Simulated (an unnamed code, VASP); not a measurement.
## Two plane-wave programs on MgO

File INCAR:

```
  PREC = Accurate
  ENCUT = 520
  EDIFF = 1E-6
  ISMEAR = 0
  SIGMA = 0.05
  LREAL = F
  LASPH = T
  NELM = 100
  ALGO = Normal
  ISIF = 2
  LWAVE = F
  LCHARG = F
  NBANDS = 36
```

The input KPOINTS:

```
Automatic mesh
0
Gamma
  4 4 4
```

File POSCAR:

```
MgO
1.0
    5.5230736673      0.0000000000      0.0000000000
    0.0000000000      5.5230736673      0.0000000000
    0.0000000000      0.0000000000      5.5230736673
Mg O
6 6
Direct
    0.2500000000     -0.0211114680      0.5000000000
    0.0000000000      0.5211114680      0.2500000000
    0.5000000000      0.7500000000      0.0000000000
    0.7500000000     -0.0211114680      0.5000000000
    0.0000000000      0.5211114680      0.7500000000
    0.5000000000      0.2500000000      0.0000000000
    0.2500000000      0.4872562430      0.0000000000
    0.5000000000      0.0127437570      0.2500000000
    0.0000000000      0.7500000000      0.5000000000
    0.7500000000      0.4872562430      0.0000000000
    0.5000000000      0.0127437570      0.7500000000
    0.0000000000      0.2500000000      0.5000000000
```

Input for the unnamed code:

```yaml
crystal:
  lattice:
    - [5.5230736673, 0.0, 0.0]
    - [0.0, 5.5230736673, 0.0]
    - [0.0, 0.0, 5.5230736673]
  atoms:
    - { symbol: Mg, position: [0.25, -0.021111468, 0.5] }
    - { symbol: Mg, position: [0.0, 0.521111468, 0.25] }
    - { symbol: Mg, position: [0.5, 0.75, 0.0] }
    - { symbol: Mg, position: [0.75, -0.021111468, 0.5] }
    - { symbol: Mg, position: [0.0, 0.521111468, 0.75] }
    - { symbol: Mg, position: [0.5, 0.25, 0.0] }
    - { symbol: O, position: [0.25, 0.487256243, 0.0] }
    - { symbol: O, position: [0.5, 0.012743757, 0.25] }
    - { symbol: O, position: [0.0, 0.75, 0.5] }
    - { symbol: O, position: [0.75, 0.487256243, 0.0] }
    - { symbol: O, position: [0.5, 0.012743757, 0.75] }
    - { symbol: O, position: [0.0, 0.25, 0.5] }
basis:
  ecutwfc: 520.0
kpoints:
  mp_grid: { grid: [4, 4, 4] }
hamiltonian:
  xc: lda
  pseudopotentials: { kind: paw, paw: { folder: soft_1 } }
scf:
  occupations: { method: gaussian, width: 0.05 }
output:
  forces: true
  stress: true
  eigenvalues: true
```

Change from the starting cell: mode 14 frozen in at -0.058 Å and mode 24 at -0.115 Å (largest displacements).

Alike in both runs: task single point; functional LDA; k mesh 4 × 4 × 4; occupations gaussian, width 0.05 eV; no spin polarisation.

|  | VASP | unnamed code |
| --- | --- | --- |
| version | VASP 6.6.1 | unnamed code |
| potentials or method | VASP PAW LDA potentials, release 64 (Mg, O), cutoff 520 eV | scalar-relativistic, plane waves, PAW |
| valence electrons in the cell | 48 | 96 |

The unnamed code gave:

* gap on the k mesh at the Fermi level (eV): 2.59
* least direct gap on the mesh (eV): 2.62
* pressure (GPa): 0.5
* traceless stress, the component that is largest in VASP (GPa): -0.53
* rms of the force components (eV/Å): 0.853

Question: What did VASP give for the same quantities?

Answer: gap on the k mesh at the Fermi level (eV): 2.57; least direct gap on the mesh (eV): 2.60; pressure (GPa): -0.2; traceless stress, the component that is largest in VASP (GPa): -0.52; rms of the force components (eV/Å): 0.871.

LDA's correlation is that of Perdew and Zunger in VASP and of Perdew and Wang (1992) in the unnamed code. Atom by atom the forces differ by 0.019 eV/Å (rms over components). VASP's potentials hold 48 valence electrons a cell and the unnamed code's 96, so a difference there can come from the potentials and not from the codes.

How long it took:

|  | unnamed code | VASP |
| --- | --- | --- |
| wall time | 6.7 s | not given |
| run on | 4 threads | 1 core |
| processor | Arm Neoverse V1 | Intel Xeon Platinum 8559C (Emerald Rapids) |
| launch command | `dft run input.yaml --threads 4 --pin off --max-ram 8192MiB --backend cpu --events-out ev --progress --plain --runs-dir out` | `mpirun -np 1 vasp_std > vasp.out` |

Each time is that of a single run on a host shared with other jobs, which can slow it. A time includes anything else that the run computed. The unnamed code was a development build.
